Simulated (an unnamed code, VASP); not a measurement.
**GaN: VASP beside the unnamed code**

```
CELL_PARAMETERS angstrom
3.18310 0.00000 0.00000
-1.59155 2.75664 0.00000
0.00000 0.00000 5.10584
ATOMIC_POSITIONS crystal
Ga 0.33333 0.66667 0.99911
Ga 0.66667 0.33333 0.49911
N 0.33333 0.66667 0.37589
N 0.66667 0.33333 0.87589
```

Change from the starting cell: strain +0.000 along x and y, -0.015 along z, atoms carried along.

Alike in both runs: task single point; functional r2SCAN; k mesh 12 × 12 × 6; occupations gaussian, width 0.05 eV; no spin polarisation.

|  | VASP | unnamed code |
| --- | --- | --- |
| version | VASP 6.6.1 | unnamed code |
| potentials or method | VASP PAW PBE potentials, release 64 (Ga_d, N) | scalar-relativistic, plane waves, PAW |
| plane-wave cutoff (eV) | 520 | 500 |
| valence electrons in the cell | 36 | 36 |

The unnamed code gave:

* gap on the k mesh at the Fermi level (eV): 2.48
* least direct gap on the mesh (eV): 2.48
* pressure (GPa): 3.1
* traceless stress, the component that is largest in VASP (GPa): 4.22
* rms of the force components (eV/Å): 0.102

Problem. What did VASP give for the same quantities?

Solution. gap on the k mesh at the Fermi level (eV): 2.47; least direct gap on the mesh (eV): 2.47; pressure (GPa): 4.2; traceless stress, the component that is largest in VASP (GPa): 4.13; rms of the force components (eV/Å): 0.106.

VASP's potentials were made for PBE, not for r2SCAN. Atom by atom the forces differ by 0.003 eV/Å (rms over components). With one functional, cell and mesh, what is left measures potentials, basis and numerics.

Run times:

- unnamed code: 8.2 s of wall time on 2 threads of a virtual AMD Turin (Zen 5), started by `dft run input.yaml --threads 2 --pin off --max-ram 5120MiB --backend cpu --events-out ev --progress --plain --runs-dir out`.

Each time is that of a single run on a shared host, so it is rough. A run may also have computed things that aren't shown. The unnamed code was a development build. These times show the scale of the cost.
